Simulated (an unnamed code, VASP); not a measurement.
**PbO in VASP and in the unnamed code**

Contents of INCAR:

```
PREC = Accurate
ENCUT = 520
EDIFF = 1E-6
ISMEAR = 0
SIGMA = 0.05
LREAL = False
LASPH = True
NELM = 80
ALGO = Normal
ISIF = 2
LWAVE = False
LCHARG = False
GGA = PE
NBANDS = 28
```

KPOINTS

```
regular mesh
0
Gamma
  10 10 6
```

The input POSCAR:

```
PbO
1.0
    3.5819745929      0.0000000000      0.0000000000
   -1.7909872964      3.1334151446      0.0000000000
    0.0000000000      0.0000000000      6.3515547832
Pb O
2 2
Direct
    0.3333333333      0.6666666667      0.2500000000
    0.6666666667      0.3333333333      0.7500000000
    0.0000000000      0.0000000000      0.0000000000
    0.0000000000      0.0000000000      0.5000000000
```

Input for the unnamed code:

```yaml
crystal:
  lattice:
    - [3.5819745929, 0.0, 0.0]
    - [-1.7909872964, 3.1334151446, 0.0]
    - [0.0, 0.0, 6.3515547832]
  atoms:
    - { symbol: Pb, position: [0.3333333333, 0.6666666667, 0.25] }
    - { symbol: Pb, position: [0.6666666667, 0.3333333333, 0.75] }
    - { symbol: O, position: [0.0, 0.0, 0.0] }
    - { symbol: O, position: [0.0, 0.0, 0.5] }
basis:
  ecutwfc: 420
  ecutrho_ratio: 4
kpoints:
  mp_grid: { grid: [10, 10, 6] }
hamiltonian:
  xc: pbe
scf:
  occupations: { method: gaussian, width: 0.05 }
output:
  forces: true
  stress: true
  eigenvalues: true
```

Change from the starting cell: strain e1 = -0.01, atoms carried along.

Alike in both runs: task single point; functional PBE; k mesh 10 × 10 × 6; occupations gaussian, width 0.05 eV; no spin polarisation.

|  | VASP | unnamed code |
| --- | --- | --- |
| version | VASP 6.6.1 | unnamed code |
| potentials or method | VASP PAW PBE potentials, release 64 (Pb_d, O) | scalar-relativistic, plane waves, PAW |
| plane-wave cutoff (eV) | 520 | 420 |
| valence electrons in the cell | 40 | 40 |

|  | VASP | unnamed code | unnamed code less VASP |
| --- | --- | --- | --- |
| gap on the k mesh at the Fermi level (eV) | 0.13 | 0.13 | -0.001 |
| least direct gap on the mesh (eV) | 0.15 | 0.15 | -0.003 |
| pressure (GPa) | 0.8 | 0.8 | +0.05 |
| traceless stress, the component that is largest in VASP (GPa) | -0.24 | -0.23 | +0.011 |
| rms of the force components (eV/Å) | 0.007 | 0.007 | +0.0002 |

Atom by atom the forces differ by 0.000 eV/Å (rms over components). The functional is the same, so the differences come from potentials, cutoffs and numerics.

Spin-orbit coupling is off throughout.

Time and hardware:

- unnamed code: 4.5 s of wall time on 2 threads of an Arm Neoverse V2, started by `dft run input.yaml --threads 2 --pin off --max-ram 2662MiB --backend cpu --events-out ev --progress --plain --runs-dir out`.

Each time is that of a single run on a shared host, so it is rough. A run may also have computed things that aren't shown. The unnamed code was a development build. These times show the scale of the cost.
